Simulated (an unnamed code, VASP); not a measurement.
Two plane-wave programs on Ga2SbP

Contents of POSCAR:

```
Ga2SbP
1.0
    4.0090755357      0.0000000000      0.0000000000
    0.0000000000      4.0090755357      0.0000000000
    0.0000000000      0.0000000000      5.6850207134
P Ga Sb
1 2 1
Direct
    0.0000000000      0.0000000000      0.0000000000
    0.0000000000      0.5000000000      0.7759653733
    0.5000000000      0.0000000000      0.2240346267
    0.5000000000      0.5000000000      0.5000000000
```

The input INCAR.step1:

```
ALGO = Normal ; EDIFF = 1E-4
ENCUT = 520 ; GGA = PE
ISMEAR = -1 ; LASPH = True
LCHARG = False ; LREAL = False
LWAVE = True ; NBANDS = 26
NELM = 80 ; PREC = Accurate
SIGMA = 0.02
```

INCAR.step2

```
ALGO = Normal ; EDIFF = 1E-7
ENCUT = 520 ; ISIF = 2
ISMEAR = -1 ; ISTART = 1
LASPH = True ; LCHARG = True
LELF = True ; LMIXTAU = True
LREAL = False ; LVHAR = True
LWAVE = False ; METAGGA = R2SCAN
NBANDS = 26 ; NELM = 80
PREC = Accurate ; SIGMA = 0.02
```

KPOINTS

```
k-points
0
Gamma
  6 6 4
```

Input for the unnamed code:

```yaml
crystal:
  lattice:
    - [4.0090755357, 0.0, 0.0]
    - [0.0, 4.0090755357, 0.0]
    - [0.0, 0.0, 5.6850207134]
  atoms:
    - { symbol: P, position: [0.0, 0.0, 0.0] }
    - { symbol: Ga, position: [0.0, 0.5, 0.7759653733] }
    - { symbol: Sb, position: [0.5, 0.5, 0.5] }
    - { symbol: Ga, position: [0.5, 0.0, 0.2240346267] }
kpoints:
  mp_grid: { grid: [6, 6, 4] }
hamiltonian:
  xc: r2scan
scf:
  occupations: { method: fermi_dirac, width: 0.02 }
  n_extra_bands: 5
output:
  forces: true
  stress: true
  eigenvalues: true
```

Alike in both runs: task single point; functional r2SCAN; k mesh 6 × 6 × 4; occupations fermi-dirac, width 0.02 eV; no spin polarisation.

```csv
,VASP,unnamed code
version,VASP 6.6.1,unnamed code
potentials or method,"VASP PAW PBE potentials, release 64 (P, Ga_d, Sb)","plane waves, PAW"
plane-wave cutoff (eV),520,500
valence electrons in the cell,36,46
```

VASP gave:

* pressure (GPa): 4.8
* rms of the force components (eV/Å): 0.054

Task: Which values does the unnamed code return?

Result: Pressure (GPa): 4.8; rms of the force components (eV/Å): 0.041.

VASP's potentials were made for PBE, not for r2SCAN. VASP's potentials hold 36 valence electrons a cell and the unnamed code's 46, so a difference there can come from the potentials and not from the codes.

Neither program's run includes spin-orbit coupling.

Run times:

|  | unnamed code | VASP |
| --- | --- | --- |
| wall time | 8.5 s | not given |
| run on | 2 threads | 1 core |
| processor | Arm Neoverse V2 | Intel Xeon 6975P-C (Granite Rapids) |
| launch command | `dft run input.yaml --threads 2 --pin off --max-ram 2764MiB --backend cpu --events-out ev --progress --plain --runs-dir out` | `mpirun -np 1 vasp_std > vasp.out` |

Each time is that of a single run on a host shared with other jobs, which can slow it. A run may also have computed things that aren't shown. The unnamed code was a development build.
